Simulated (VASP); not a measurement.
Write the native input for VASP 6.6.1 that does the following.

* Task: single point
* Functional: PBE
* Potentials or basis: VASP PAW PBE potentials, release 64 (Re)
* Cutoff: 600 eV
* k mesh: 3 × 3 × 2
* Occupations: gaussian, width 0.1 eV
* Spin: no spin polarisation
* Dipole correction: no
* Further INCAR settings: ALGO = Normal; EDIFF = 1e-06; NBANDS = 14

The structure of Re lies in POSCAR:

```
Re
1.0
    2.8159321049     -0.0584521463     -0.0246147225
   -1.4585870961      2.3764512623     -0.0074603275
   -0.0398200552     -0.0369259925      4.4297478739
Re
2
Direct
    0.3333333333      0.6666666667      0.2500000000
    0.6666666667      0.3333333333      0.7500000000
```

The input as run:

INCAR

```
PREC     = Accurate       # precision mode
ENCUT    = 600            # plane-wave cutoff, eV
EDIFF    = 1E-6           # SCF threshold, eV
ISMEAR   = 0              # smearing method
SIGMA    = 0.1            # smearing width, eV
LREAL    = F              # projectors in reciprocal space
LASPH    = T              # aspherical terms in the spheres
NELM     = 120            # most SCF steps
ALGO     = Normal         # electronic algorithm
ISIF     = 2              # what is computed and relaxed
LWAVE    = F              # write WAVECAR
LCHARG   = T              # write CHGCAR
GGA      = PE             # functional
LELF     = T              # ELF
LVHAR    = T            
NBANDS   = 14             # bands
GGA_COMPAT= F
```

KPOINTS

```
regular mesh
0
Gamma
  3 3 2
```

Potentials or basis: VASP PAW PBE potentials, release 64 (Re).

Run with:

```console
$ cat potpaw_PBE.64/Re/POTCAR > POTCAR
$ mpirun -np 1 vasp_std > vasp.out
```

Results of the run:

```yaml
Pressure: 18.4 GPa
Largest_force: 0.613 eV/Å
Band_gap_on_the_k_mesh: zero (bands 7 and 8 overlap by 1.70 eV)
```

Caveat: the k points lie up to 0.88 Å⁻¹ apart, too coarse for converged energies and pressures of a metal; spin-orbit coupling is left out, which moves the levels of the heavy elements.

Wall time 8.1 s on 1 thread of Intel(R) Xeon(R) Platinum 8259CL CPU @ 2.50GHz (Skylake/Cascade Lake), with other jobs on the host, peak memory 0.15 GiB.
